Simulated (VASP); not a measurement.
Wanted: the native input for a VASP 6.6.1 run.

```yaml
Task: single point
Functional: LDA
Potentials_or_basis: VASP PAW LDA potentials, release 64 (Co)
Cutoff: 520 eV
k_mesh: 18 × 18 × 18
Occupations: fermi-dirac, width 0.1 eV
Spin: no spin polarisation
Dipole_correction: no
Further_INCAR_settings: ALGO = Normal; EDIFF = 1e-06; NBANDS = 10
```

The structure of Co lies in POSCAR:

```
Co
1.0
   -1.3493415908      1.3493415908      1.3493415908
    1.3493415908     -1.3493415908      1.3493415908
    1.3493415908      1.3493415908     -1.3493415908
Co
1
Direct
    0.0000000000      0.0000000000      0.0000000000
```

This isn't the form of Co at room conditions, which is hcp.

One way to write it, as run:

INCAR

```
SYSTEM = Co
  PREC = Accurate
  ENCUT = 520
  EDIFF = 1E-6
  ISMEAR = -1
  SIGMA = 0.1
  LREAL = .False.
  LASPH = .True.
  NELM = 80
  ALGO = Normal
  ISIF = 2
  LWAVE = .False.
  LCHARG = .False.
  GGA = CA
  NBANDS = 10
```

KPOINTS

```
regular mesh
0
Gamma
  18 18 18
  0 0 0
```

Potentials or basis: VASP PAW LDA potentials, release 64 (Co).

Run with:

```bash
$ cat potpaw_LDA.64/Co/POTCAR > POTCAR
$ mpirun -np 1 vasp_std > vasp.out
```

It gave:

The pressure is -0.9 GPa and the band gap on the k mesh is zero (an odd number of electrons rules out a gap without spin polarisation).

Caveat: the run has no spin polarisation.

Run time: 25 s on 1 thread of AMD EPYC 7R13 (shared host), peak memory 0.1 GiB.
